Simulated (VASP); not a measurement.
# CdF2 (I4/mmm) in VASP: notebook

The runs below take CdF2 through electric field gradients, with LDA.

All numbers are computed with VASP 6.6.1; they aren't measurements. Logs are shortened: lines on timing, memory, paths and dates and some standing lists are left out, and cuts for length are marked.

### 1 The cell of the first run

Symmetry: I4/mmm, No. 139, tetragonal system. The conventional cell has a = 3.810 Å, b = 3.810 Å, c = 5.280 Å, α = 90.00°, β = 90.00°, γ = 90.00°. Within 3.1 Å of Cd (site symmetry 4/mmm) lie 8 F at 2.32 Å. Within 3.1 Å of F (site symmetry -4m2) lie 4 Cd at 2.32 Å and 6 F at 2.64 to 2.69 Å.

### 2 Electric field gradients, LDA (zz strain of -2 %)

Contents of INCAR:

```
SYSTEM = CdF2
PREC = Accurate ; ENCUT = 520
EDIFF = 1E-8 ; ISMEAR = -1
SIGMA = 0.02 ; LREAL = .FALSE.
LASPH = .TRUE. ; NELM = 60
ALGO = Normal ; ISIF = 2
LWAVE = .FALSE. ; LCHARG = .FALSE.
GGA = CA ; LEFG = .TRUE.
NBANDS = 20
```

Contents of KPOINTS:

```
regular mesh
0
G
  8 8 8
  0 0 0
```

Contents of POSCAR:

```
CdF2
1.0
    0.0000000000      2.6940000000      2.6401200000
    2.6940000000      0.0000000000      2.6401200000
    2.6940000000      2.6940000000      0.0000000000
Cd F
1 2
Direct
    0.0000000000      0.0000000000      0.0000000000
    0.2500000000      0.2500000000      0.2500000000
    0.7500000000      0.7500000000      0.7500000000
```

Potentials or basis: VASP PAW LDA potentials, release 64 (Cd, F).

Run with:

```console
cat potpaw_LDA.64/Cd/POTCAR potpaw_LDA.64/F/POTCAR > POTCAR
mpirun -np 1 vasp_std > vasp.out
```

OUTCAR:

```text
SYSTEM = CdF2
   PREC = Accurate
   ENCUT = 520
   EDIFF = 1E-8
   ISMEAR = -1
   LREAL = .FALSE.
   LASPH = .TRUE.
   NELM = 60
   ISIF = 2
   GGA = CA

 ion  position               nearest neighbor table
   1  0.000  0.000  0.000-   3 2.32   3 2.32   3 2.32   2 2.32   3 2.32   2 2.32   2 2.32   2 2.32

   2  0.250  0.250  0.250-   1 2.32   1 2.32   1 2.32   1 2.32
   3  0.750  0.750  0.750-   1 2.32   1 2.32   1 2.32   1 2.32

  LATTYP: Found a body centered tetragonal cell.
 ALAT       =     3.8098913370
 C/A-ratio  =     1.3859292911

  Lattice vectors:

 A1 = (   0.0000000000,  -2.6940000000,  -2.6401200000)
 A2 = (   0.0000000000,   2.6940000000,  -2.6401200000)
 A3 = (   2.6940000000,   0.0000000000,   2.6401200000)

Analysis of symmetry for initial positions (statically):
=====================================================================
 Subroutine PRICEL returns:
 Original cell was already a primitive cell.

 Routine SETGRP: Setting up the symmetry group for a
 body centered tetragonal supercell.

 Subroutine GETGRP returns: Found 16 space group operations
 (whereof 16 operations were pure point group operations)
 out of a pool of 16 trial point group operations.

The static configuration has the point symmetry D_4h.

Analysis of symmetry for dynamics (positions and initial velocities):
=====================================================================
 Subroutine PRICEL returns:
 Original cell was already a primitive cell.

 Routine SETGRP: Setting up the symmetry group for a
 body centered tetragonal supercell.

 Subroutine GETGRP returns: Found 16 space group operations
 (whereof 16 operations were pure point group operations)
 out of a pool of 16 trial point group operations.

The dynamic configuration has the point symmetry D_4h.

 Subroutine INISYM returns: Found 16 space group operations
 (whereof 16 operations are pure point group operations),
 and found     1 'primitive' translations

----------------------------------------------------------------------------------------

                                     Primitive cell

  volume of cell :      38.3221

  direct lattice vectors                    reciprocal lattice vectors
     0.000000000  2.694000000  2.640120000    -0.185597624  0.185597624  0.189385331
     2.694000000  0.000000000  2.640120000     0.185597624 -0.185597624  0.189385331
     2.694000000  2.694000000  0.000000000     0.185597624  0.185597624 -0.189385331

  length of vectors
     3.771984838  3.771984838  3.809891337     0.323666124  0.323666124  0.323666124

  position of ions in fractional coordinates (direct lattice)
     0.000000000  0.000000000  0.000000000
     0.250000000  0.250000000  0.250000000
     0.750000000  0.750000000  0.750000000

  ion indices of the primitive-cell ions
   primitive index   ion index
                 1           1
                 2           2
                 3           3

----------------------------------------------------------------------------------------

 KPOINTS: regular mesh

Automatic generation of k-mesh.
 Grid dimensions read from file:
 generate k-points for:    8    8    8

 Generating k-lattice:

  Cartesian coordinates                     Fractional coordinates (reciprocal lattice)
    -0.023199703  0.023199703  0.023673166     0.125000000  0.000000000  0.000000000
     0.023199703 -0.023199703  0.023673166     0.000000000  0.125000000  0.000000000
     0.023199703  0.023199703 -0.023673166     0.000000000  0.000000000  0.125000000

  Length of vectors
     0.040458266  0.040458266  0.040458266

  Shift w.r.t. Gamma in fractional coordinates (k-lattice)
     0.000000000  0.000000000  0.000000000

 Subroutine IBZKPT returns following result:
 ===========================================

 Found     59 irreducible k-points:

 Following reciprocal coordinates:
            Coordinates               Weight
  0.000000  0.000000  0.000000      1.000000
  0.125000  0.000000  0.000000      8.000000
  0.250000  0.000000  0.000000      8.000000
  0.375000  0.000000  0.000000      8.000000
  0.500000  0.000000  0.000000      4.000000
  0.125000  0.125000  0.000000      2.000000
[... 16 lines left out ...]
  0.250000  0.000000  0.125000     16.000000
  0.375000 -0.000000  0.125000     16.000000
 [... further k-points ...]
   k-points           NKPTS =     59   k-points in BZ     NKDIM =     59   number of bands    NBANDS=     20
   number of dos      NEDOS =    301   number of ions     NIONS =      3
   total plane-waves  NPLWV =  21952
   dimension x,y,z NGX =    28 NGY =   28 NGZ =   28
   dimension x,y,z NGXF=    56 NGYF=   56 NGZF=   56
   ions per type =               1   2
   NGX,Y,Z   is equivalent  to a cutoff of  12.34, 12.34, 12.22 a.u.
   NGXF,Y,Z  is equivalent  to a cutoff of  24.68, 24.68, 24.44 a.u.
 SYSTEM =  CdF2
   PREC   = accura    normal or accurate (medium, high low for compatibility)
   ISTART =      0    job   : 0-new  1-cont  2-samecut
   ICHARG =      2    charge: 1-file 2-atom 10-const
   ISPIN  =      1    spin polarized calculation?
   LNONCOLLINEAR =      F non collinear calculations
   LSORBIT =      F    spin-orbit coupling
   LASPH  =      T    aspherical Exc in radial PAW
   ENCUT  =  520.0 eV  38.22 Ry    6.18 a.u.   7.01  7.01  7.08*2*pi/ulx,y,z
   NELM   =     60;   NELMIN=  2; NELMDL= -5     # of ELM steps
   EDIFF  = 0.1E-07   stopping-criterion for ELM
   LREAL  =      F    real-space projection
   EDIFFG = 0.1E-06   stopping-criterion for IOM
   NSW    =      0    number of steps for IOM
   IBRION =     -1    ionic relax: 0-MD 1-quasi-New 2-CG
   NFREE  =      0    steps in history (QN), initial steepest desc. (CG)
   ISIF   =      2    stress and relaxation
   ISYM   =      2    0-nonsym 1-usesym 2-fastsym
   POTIM  = 0.5000    time-step for ionic-motion
   TEBEG  =    0.0;   TEEND  =   0.0 temperature during run
   PSTRESS=    0.0 pullay stress
   NELECT =      26.0000    total number of electrons
   NUPDOWN=      -1.0000    fix difference up-down
   EMIN   =  10.00;   EMAX   =-10.00  energy-range for DOS
   EFERMI =   0.00;   METHOD = LEGACY
   ISMEAR =    -1;   SIGMA  =   0.02  broadening in eV -4-tet -1-fermi 0-gaus
   EFERMI_NEDOS =   21; number of points for ismear=-14 and -15
   IALGO  =     38    algorithm
   IMIX   =      4    mixing-type and parameters
     AMIX     =   0.40;   BMIX     =  1.00
     AMIX_MAG =   1.60;   BMIX_MAG =  1.00
  volume/ion in A,a.u.               =      12.77        86.20
  Fermi-wavevector in a.u.,A,eV,Ry     =   1.438521  2.718411 28.155133  2.069344
  Thomas-Fermi vector in A             =   2.557479
   LORBIT       =      0    0 simple, 1 ext, 2 COOP (PROOUT), +10 PAW based schemes
   GGA     = CA    functional components
   LHFCALC =     F    Hartree Fock is set to
   AEXX    =    0.0000 exact exchange contribution
   IVDW    =     0    specifies the selected vdW correction
   LEPSILON=     F    determine dielectric tensor
   LRPA    =     F    only Hartree local field effects (RPA)
 non-spin polarized calculation
  energy-cutoff  :      520.00
  volume of cell :       38.32
 maximum number of plane-waves:      1044
   NGX = 13   NGY = 13   NGZ = 15

 number of electron      26.0000003 magnetization

 Free energy of the ion-electron system (eV)
  ---------------------------------------------------
  ext. energy  EPLUGINS =         0.00000000
  ---------------------------------------------------
  free energy    TOTEN  =       -12.72818956 eV

  energy without entropy =      -12.72818956  energy(sigma->0) =      -12.72818956

 E-fermi :  -1.0341     XC(G=0): -11.2369

 val. band max:       -1.4886257120   @ k =  -0.2500   0.5000   0.2500
 cond. band min:       1.3620261757   @ k =   0.0000   0.0000   0.0000
 fundamental gap:      2.8506518877
 Fermi energy:        -1.0341293013

 k-point     1 :       0.0000    0.0000    0.0000
  band No.  band energies     occupation
      1     -22.0665      2.00000
      2     -20.8205      2.00000
      3      -7.2179      2.00000
      4      -7.2179      2.00000
      5      -7.2114      2.00000
      6      -5.8514      2.00000
[... 12 lines left out ...]
     19      17.9442      0.00000
[... 513 lines left out ...]
      4      -6.8347      2.00000
      5      -6.0812      2.00000
      6      -6.0294      2.00000
[... 12 lines left out ...]
     19      17.5945      0.00000
     20      19.1360      0.00000

 [... further k-points ...]

------------------------ aborting loop because EDIFF is reached ----------------------------------------

  FORCE on cell =-STRESS in cart. coord.  units (eV):
  Direction    XX          YY          ZZ          XY          YZ          ZX
  --------------------------------------------------------------------------------------
  -------------------------------------------------------------------------------------
  Total       -0.7875532     -0.7875532     -0.2381091      0.0000000     -0.0000000     -0.0000000
  in kB      -32.9262018    -32.9262018     -9.9549198      0.0000000     -0.0000000     -0.0000000
  external PRESSURE =     -25.2691078 kB  Pullay stress =       0.0000000 kB

 VOLUME and BASIS-vectors are now :
 -----------------------------------------------------------------------------
  energy-cutoff  :      520.00
  volume of cell :       38.32
      direct lattice vectors                 reciprocal lattice vectors
     0.000000000  2.694000000  2.640120000    -0.185597624  0.185597624  0.189385331
     2.694000000  0.000000000  2.640120000     0.185597624 -0.185597624  0.189385331
     2.694000000  2.694000000  0.000000000     0.185597624  0.185597624 -0.189385331

 POSITION                                       TOTAL-FORCE (eV/Angst)
 -----------------------------------------------------------------------------------
      0.00000      0.00000      0.00000         0.000000     -0.000000      0.000000
      1.34700      1.34700      1.32006        -0.000000     -0.000000      0.000000
      4.04100      4.04100      3.96018         0.000000      0.000000      0.000000
 -----------------------------------------------------------------------------------
    total drift:                                0.000000      0.000000      0.000000

  FREE ENERGIE OF THE ION-ELECTRON SYSTEM (eV)
  ---------------------------------------------------
  free  energy   TOTEN  =       -12.7281895619 eV

  energy  without entropy=      -12.7281895619  energy(sigma->0) =      -12.72818956

 Electric field gradients (V/A^2)
---------------------------------------------------------------------
 ion       V_xx      V_yy      V_zz      V_xy      V_xz      V_yz
---------------------------------------------------------------------
   1      -2.249    -2.249     4.497    -0.001    -0.002    -0.002
   2       3.044     3.044    -6.087     0.006     0.008     0.008
   3       3.044     3.044    -6.087     0.006     0.008     0.008
---------------------------------------------------------------------

 Electric field gradients after diagonalization (V/A^2)
 (convention: |V_zz| > |V_xx| > |V_yy|)
----------------------------------------------------------------------
 ion       V_xx      V_yy      V_zz     asymmetry (V_yy - V_xx)/ V_zz
----------------------------------------------------------------------
   1      -2.250    -2.247     4.497       0.000
   2       3.050     3.037    -6.087       0.002
   3       3.050     3.037    -6.087       0.002
----------------------------------------------------------------------

           NMR quadrupolar parameters

 Cq : quadrupolar parameter    Cq=e*Q*V_zz/h
 eta: asymmetry parameters     (V_yy - V_xx)/ V_zz
 Q  : nuclear electric quadrupole moment in mb (millibarn)
----------------------------------------------------------------------
 ion       Cq(MHz)       eta       Q (mb)
----------------------------------------------------------------------
   1       0.011       0.000       1.000
   2      -0.015       0.002       1.000
   3      -0.015       0.002       1.000
----------------------------------------------------------------------
```

Run time: 24 s. Hardware: 1 thread of AMD EPYC 9R45 (Zen 5), shared host; peak memory 0.14 GiB.

Results:

| Property | Result |
| --- | --- |
| Free energy | -12.7282 eV |
| Pressure | -2.5 GPa |
| Band gap on the k mesh | 2.85 eV (least direct gap 3.30 eV) |
| Largest electric field gradient by atom | Cd +4.5; F -6.1 V/Å² |

Stress tensor (GPa, compression positive):
```
-3.29  0.00  0.00
 0.00 -3.29  0.00
 0.00  0.00 -1.00
```

Electric field gradients, principal values (V/Å²):
```
atom   least  middle  greatest (by size)
1 Cd  -2.247  -2.250               4.497
 2 F   3.037   3.050              -6.087
 3 F   3.037   3.050              -6.087
```

Caveat: the cell differs from its parent crystal (zz strain of -2 %); without QUAD_EFG the Cq values of the log hold for a quadrupole moment of 1 mb, not for the nuclei. A k mesh can miss the band edges.

### 3 Electric field gradients, LDA (zz strain of -2 %)

Contents of INCAR:

```
PREC = Accurate
ENCUT = 520
EDIFF = 1E-8
ISMEAR = -1
SIGMA = 0.02
LREAL = False
LASPH = True
NELM = 80
ALGO = Normal
ISIF = 2
LWAVE = False
LCHARG = False
LEFG = True
NBANDS = 20
```

Contents of KPOINTS:

```
regular mesh
0
Gamma
  8 8 8
```

POSCAR is that of step 2.

Potentials or basis: VASP PAW LDA potentials, release 64 (Cd, F).

Run with:

```console
cat potpaw_LDA.64/Cd/POTCAR potpaw_LDA.64/F/POTCAR > POTCAR
mpirun -np 1 vasp_std > vasp.out
```

OUTCAR:

```text
PREC = Accurate
   ENCUT = 520
   EDIFF = 1E-8
   ISMEAR = -1
   LREAL = False
   LASPH = True
   NELM = 80
   ISIF = 2

 ion  position               nearest neighbor table
   1  0.000  0.000  0.000-   3 2.32   3 2.32   3 2.32   2 2.32   3 2.32   2 2.32   2 2.32   2 2.32

   2  0.250  0.250  0.250-   1 2.32   1 2.32   1 2.32   1 2.32
   3  0.750  0.750  0.750-   1 2.32   1 2.32   1 2.32   1 2.32

  LATTYP: Found a body centered tetragonal cell.
 ALAT       =     3.8098913370
 C/A-ratio  =     1.3859292911

  Lattice vectors:

 A1 = (   0.0000000000,  -2.6940000000,  -2.6401200000)
 A2 = (   0.0000000000,   2.6940000000,  -2.6401200000)
 A3 = (   2.6940000000,   0.0000000000,   2.6401200000)

Analysis of symmetry for initial positions (statically):
=====================================================================
 Subroutine PRICEL returns:
 Original cell was already a primitive cell.
[... 749 lines left out ...]
     2.694000000  2.694000000  0.000000000     0.185597624  0.185597624 -0.189385331

 POSITION                                       TOTAL-FORCE (eV/Angst)
 -----------------------------------------------------------------------------------
      0.00000      0.00000      0.00000         0.000000     -0.000000      0.000000
      1.34700      1.34700      1.32006        -0.000000     -0.000000      0.000000
      4.04100      4.04100      3.96018         0.000000      0.000000      0.000000
 -----------------------------------------------------------------------------------
    total drift:                                0.000000      0.000000      0.000000

  FREE ENERGIE OF THE ION-ELECTRON SYSTEM (eV)
  ---------------------------------------------------
  free  energy   TOTEN  =       -12.7281895619 eV

  energy  without entropy=      -12.7281895619  energy(sigma->0) =      -12.72818956

 Electric field gradients (V/A^2)
---------------------------------------------------------------------
 ion       V_xx      V_yy      V_zz      V_xy      V_xz      V_yz
---------------------------------------------------------------------
   1      -2.249    -2.249     4.497    -0.001    -0.002    -0.002
   2       3.044     3.044    -6.087     0.006     0.008     0.008
   3       3.044     3.044    -6.087     0.006     0.008     0.008
---------------------------------------------------------------------

 Electric field gradients after diagonalization (V/A^2)
 (convention: |V_zz| > |V_xx| > |V_yy|)
----------------------------------------------------------------------
 ion       V_xx      V_yy      V_zz     asymmetry (V_yy - V_xx)/ V_zz
----------------------------------------------------------------------
   1      -2.250    -2.247     4.497       0.000
   2       3.050     3.037    -6.087       0.002
   3       3.050     3.037    -6.087       0.002
----------------------------------------------------------------------

           NMR quadrupolar parameters

 Cq : quadrupolar parameter    Cq=e*Q*V_zz/h
 eta: asymmetry parameters     (V_yy - V_xx)/ V_zz
 Q  : nuclear electric quadrupole moment in mb (millibarn)
----------------------------------------------------------------------
 ion       Cq(MHz)       eta       Q (mb)
----------------------------------------------------------------------
   1       0.011       0.000       1.000
   2      -0.015       0.002       1.000
   3      -0.015       0.002       1.000
----------------------------------------------------------------------
```

OSZICAR:

```text
N       E                     dE             d eps       ncg     rms          rms(c)
DAV:   1     0.197364293142E+03    0.19736E+03   -0.15442E+04  2416   0.132E+03
DAV:   2    -0.561031029296E+01   -0.20297E+03   -0.19415E+03  2564   0.346E+02
DAV:   3    -0.142351595980E+02   -0.86248E+01   -0.86031E+01  2720   0.780E+01
DAV:   4    -0.142724180971E+02   -0.37258E-01   -0.37257E-01  2528   0.533E+00
DAV:   5    -0.142725494784E+02   -0.13138E-03   -0.13138E-03  2728   0.286E-01    0.102E+01
DAV:   6    -0.127516246269E+02    0.15209E+01   -0.34639E+00  3004   0.354E+01    0.779E+00
DAV:   7    -0.127623080473E+02   -0.10683E-01   -0.70101E-01  2420   0.768E+00    0.442E+00
DAV:   8    -0.127364600028E+02    0.25848E-01   -0.13515E-01  2548   0.330E+00    0.695E-01
DAV:   9    -0.127279142756E+02    0.85457E-02   -0.27359E-02  2968   0.213E+00    0.917E-02
DAV:  10    -0.127281721169E+02   -0.25784E-03   -0.25875E-03  2460   0.511E-01    0.719E-02
DAV:  11    -0.127281924898E+02   -0.20373E-04   -0.70693E-05  2724   0.117E-01    0.302E-02
DAV:  12    -0.127281893902E+02    0.30997E-05   -0.25403E-05  2456   0.467E-02    0.131E-02
DAV:  13    -0.127281895678E+02   -0.17766E-06   -0.17792E-06  2596   0.163E-02    0.148E-03
DAV:  14    -0.127281895699E+02   -0.21305E-08   -0.10613E-07  2608   0.374E-03    0.971E-04
DAV:  15    -0.127281895619E+02    0.80786E-08   -0.27916E-08  2020   0.184E-03
   1 F= -.12728190E+02 E0= -.12728190E+02  d E =-.174743E-11
```

Wall time 24 s (1 thread of AMD EPYC 9R45 (Zen 5), shared host); peak memory 0.13 GiB.

Results:

- Free energy: -12.7282 eV
- Pressure: -2.5 GPa
- Band gap on the k mesh: 2.85 eV (least direct gap 3.30 eV)
- Largest electric field gradient by atom: Cd +4.5; F -6.1 V/Å²

Stress tensor (GPa, compression positive):
```
-3.29  0.00  0.00
 0.00 -3.29  0.00
 0.00  0.00 -1.00
```

Electric field gradients, principal values (V/Å²):
```tsv
atom	least	middle	greatest (by size)
1 Cd	-2.247	-2.250	4.497
2 F	3.037	3.050	-6.087
3 F	3.037	3.050	-6.087
```

Caveat: the cell differs from its parent crystal (zz strain of -2 %); without QUAD_EFG the Cq values of the log hold for a quadrupole moment of 1 mb, not for the nuclei.

(Part 1 of 2 ends here.)
